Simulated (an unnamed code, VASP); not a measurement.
# Two plane-wave programs on AlCo

The input INCAR:

```
SYSTEM = AlCo
PREC = Accurate
ENCUT = 600
EDIFF = 1E-6
ISMEAR = 0
SIGMA = 0.1
LREAL = .FALSE.
LASPH = .TRUE.
NELM = 100
ALGO = Normal
ISIF = 3
LWAVE = .FALSE.
LCHARG = .FALSE.
GGA = PE
IBRION = 2
NSW = 100
EDIFFG = -0.01
```

Contents of KPOINTS:

```
regular mesh
0
G
  20 20 20
  0 0 0
```

The input POSCAR:

```
AlCo
1.0
    0.0000000000      2.3940203037      2.3940203037
    2.3940203037      0.0000000000      2.3940203037
    2.3940203037      2.3940203037      0.0000000000
Al Co
1 1
Direct
    0.0000000000      0.0000000000      0.0000000000
    0.5000000000      0.5000000000      0.5000000000
```

Input for the unnamed code:

```yaml
crystal:
  lattice:
    - [0.0, 2.3940203037, 2.3940203037]
    - [2.3940203037, 0.0, 2.3940203037]
    - [2.3940203037, 2.3940203037, 0.0]
  atoms:
    - { symbol: Al, position: [0.0, 0.0, 0.0] }
    - { symbol: Co, position: [0.5, 0.5, 0.5] }
basis:
  ecutwfc: 420
kpoints:
  mp_grid: { grid: [20, 20, 20] }
hamiltonian:
  xc: pbe
scf:
  occupations: { method: gaussian, width: 0.1 }
output:
  forces: true
  stress: true
  eigenvalues: true
relax:
  adjacent_minimum: "off"
  f_tol: 0.01
  max_steps: 80
  cell: { stress_tol: 0.05 }
```

Alike in both runs: task relaxation of cell and atoms; functional PBE; k mesh 20 × 20 × 20; occupations gaussian, width 0.1 eV; no spin polarisation.

|  | VASP | unnamed code |
| --- | --- | --- |
| version | VASP 6.6.1 | unnamed code |
| potentials or method | VASP PAW PBE potentials, release 64 (Al, Co) | scalar-relativistic, plane waves, PAW |
| plane-wave cutoff (eV) | 600 | 420 |
| valence electrons in the cell | 12 | 20 |

|  | VASP | unnamed code | unnamed code less VASP |
| --- | --- | --- | --- |
| gap on the k mesh at the Fermi level, each at its own relaxed structure (eV) | none | none | - |
| relaxed volume (Å³/atom) | 13.72 | 13.72 | 0.000 |
| relaxed length of the cell vector where the two differ most in proportion (Å) | 3.386 | 3.386 | 0.0000 |

A gap of «none» marks a metal or a gap that the smearing closes. VASP's potentials hold 12 valence electrons a cell and the unnamed code's 20, so a difference there can come from the potentials and not from the codes.

Noted on VASP's run: the relaxation stopped at its first step, so nothing moved.

Cost of the runs:

- unnamed code: 20 s of wall time on 1 thread of an Intel Xeon Platinum 8259CL (Skylake/Cascade Lake), started by `dft run input.yaml --threads 1 --pin off --max-ram 2560MiB --backend cpu --events-out ev --progress --plain --runs-dir out`.

Each time is that of a single run on a shared host, so it is rough. The unnamed code's time covers its whole relaxation, of 2 steps. The unnamed code was a development build.
